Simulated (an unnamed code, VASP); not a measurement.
## One calculation of RbLiGe2S2, two programs

INCAR

```
SYSTEM = RbLiGe2S2
PREC     = Accurate       ! precision mode
ENCUT    = 520            ! plane-wave cutoff, eV
EDIFF    = 1E-6           ! SCF threshold, eV
ISMEAR   = 0              ! smearing method
SIGMA    = 0.1            ! smearing width, eV
LREAL    = .FALSE.        ! projectors in reciprocal space
LASPH    = .TRUE.         ! aspherical terms in the spheres
NELM     = 100            ! most SCF steps
ALGO     = Normal         ! electronic algorithm
ISIF     = 2              ! what is computed and relaxed
LWAVE    = .FALSE.        ! write WAVECAR
LCHARG   = .FALSE.        ! write CHGCAR
GGA      = PE             ! functional
NBANDS   = 35             ! bands
```

KPOINTS

```
regular mesh
0
G
  6 6 4
  0 0 0
```

Contents of POSCAR:

```
RbLiGe2S2
1.0
    4.4215916600      0.0000000000      0.0000000000
   -2.2107958300      3.8292107000      0.0000000000
    0.0000000000      0.0000000000      7.3459083400
Rb Li Ge S
1 1 2 2
Direct
    0.0000000000      0.0000000000      0.0000000000
    0.0000000000      0.0000000000      0.5000000000
    0.6666666700      0.3333333300      0.6592910300
    0.3333333300      0.6666666700      0.3407089700
    0.6666666700      0.3333333300      0.2673510000
    0.3333333300      0.6666666700      0.7326490000
```

Input for the unnamed code:

```yaml
crystal:
  lattice:
    - [4.42159166, 0.0, 0.0]
    - [-2.21079583, 3.8292107, 0.0]
    - [0.0, 0.0, 7.34590834]
  atoms:
    - { symbol: Rb, position: [0.0, 0.0, 0.0] }
    - { symbol: Li, position: [0.0, 0.0, 0.5] }
    - { symbol: Ge, position: [0.66666667, 0.33333333, 0.65929103] }
    - { symbol: Ge, position: [0.33333333, 0.66666667, 0.34070897] }
    - { symbol: S, position: [0.66666667, 0.33333333, 0.267351] }
    - { symbol: S, position: [0.33333333, 0.66666667, 0.732649] }
basis:
  ecutwfc: 420
kpoints:
  mp_grid: { grid: [6, 6, 4] }
hamiltonian:
  xc: pbe
scf:
  occupations: { method: gaussian, width: 0.1 }
  lower_state_search: "off"
output:
  forces: true
  stress: true
  eigenvalues: true
```

Change from the starting cell: species swapped into the LiSmCu2P2 type (P-3m1, No. 164).

Alike in both runs: task single point; functional PBE; k mesh 6 × 6 × 4; occupations gaussian, width 0.1 eV; no spin polarisation.

|  | VASP | unnamed code |
| --- | --- | --- |
| version | VASP 6.6.1 | unnamed code |
| potentials or method | VASP PAW PBE potentials, release 64 (Rb_sv, Li_sv, Ge_d, S) | scalar-relativistic, plane waves, PAW |
| plane-wave cutoff (eV) | 520 | 420 |
| valence electrons in the cell | 52 | 52 |

The unnamed code gave:

- gap on the k mesh at the Fermi level (eV): none
- rms of the force components (eV/Å): 0.119

**Question.** Which values does VASP return?

**Answer.** gap on the k mesh at the Fermi level (eV): none; rms of the force components (eV/Å): 0.121.

Atom by atom the forces differ by 0.001 eV/Å (rms over components). A gap of «none» marks a metal or a gap that the smearing closes. The functional is the same, so the differences come from potentials, cutoffs and numerics.

Noted on VASP's run: the cutoff is under 1.25 times that of the potentials, so the pressure is a little rough.

Run times:

- unnamed code: 2.3 s of wall time on 1 thread of an AMD EPYC 9R45 (Zen 5), started by `dft run input.yaml --threads 1 --pin off --max-ram 2560MiB --backend cpu --events-out ev --progress --plain --runs-dir out`.

Each time is that of a single run on a host shared with other jobs, which can slow it. A time includes anything else that the run computed. The unnamed code was a development build. These times show the scale of the cost.
